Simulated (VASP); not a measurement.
# SiC: relaxation of the atoms with PBEsol

The system is SiC, a slab with vacuum.

```
Si C
1.0
     3.14708    0.00000    0.00000
    -1.57354    2.72545    0.00000
     0.00000    0.00000   15.00000
Si C
1 1
Direct
  0.33333 0.66667 0.50000
  0.66667 0.33333 0.50000
```

```json
{"Program": "VASP 6.6.1", "Task": "relaxation of the atoms", "Functional": "PBEsol", "Potentials or basis": "VASP PAW PBE potentials, release 64 (Si, C)", "Cutoff": "520 eV", "k mesh": "9 × 9 × 1", "Occupations": "fermi-dirac, width 0.05 eV", "Spin": "no spin polarisation", "Dipole correction": "no", "Further INCAR settings": "ALGO = Normal; EDIFF = 1e-07; NELMDL = -8; IBRION = 2; EDIFFG = -0.03; NSW = 100"}
```

The band gap on the k mesh is 2.38 eV, direct.

Final structure:
```yaml
crystal:
  lattice:
    - [3.14708, 0.00000, 0.00000]
    - [-1.57354, 2.72545, 0.00000]
    - [0.00000, 0.00000, 15.00000]
  atoms:
    - { symbol: Si, position: [0.33333, 0.66667, 0.50000] }
    - { symbol: C, position: [0.66667, 0.33333, 0.50000] }
```

Levels at points of the mesh, in eV from the valence-band top:
```csv
k point,band 1,band 2,band 3,band 4,band 5,band 6,band 7,band 8
"(0.00, 0.00, 0.00)",-13.47,-3.66,-1.38,-1.38,3.02,4.97,5.16,6.31
```

Wall time 14 s on 1 thread of Intel(R) Xeon(R) Platinum 8488C (Sapphire Rapids), with other jobs on the host, peak memory 0.23 GiB.

Caveat: the relaxation stopped at its first step, so nothing moved.
